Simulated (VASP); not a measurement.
## AlN: single point with LDA

System: AlN, a slab with vacuum.

```
CELL_PARAMETERS angstrom
3.24500 0.00000 0.00000
-1.62250 2.81025 0.00000
0.00000 0.00000 28.00000
ATOMIC_POSITIONS crystal
Al 0.33333 0.66667 0.50511
N 0.66667 0.33333 0.49489
```

```yaml
Program: VASP 6.6.1
Task: single point
Functional: LDA
Potentials_or_basis: VASP PAW LDA potentials, release 64 (Al, N)
Cutoff: 520 eV
k_mesh: 9 × 9 × 1
Occupations: gaussian, width 0.02 eV
Spin: no spin polarisation
Dipole_correction: yes
Further_INCAR_settings: ALGO = Normal; EDIFF = 1e-06; NBANDS = 11; NELMDL = -8
```

The largest force is 1.944 eV/Å and the band gap on the k mesh is 2.14 eV (least direct gap 2.79 eV).

Forces in eV/Å, atoms in the order of the input:
```
Al   0.000  0.000 -1.944
N    0.000  0.000  1.944
```

Levels at points of the mesh, in eV from the valence-band top:
```tsv
k point	band 1	band 2	band 3	band 4	band 5	band 6	band 7	band 8
(0.00, 0.00, 0.00)	-13.12	-2.21	-0.65	-0.65	2.14	4.65	5.13	5.81
```

It took 59 s on 1 thread of Intel Xeon 8481C, on a shared host, peak memory 0.27 GiB.
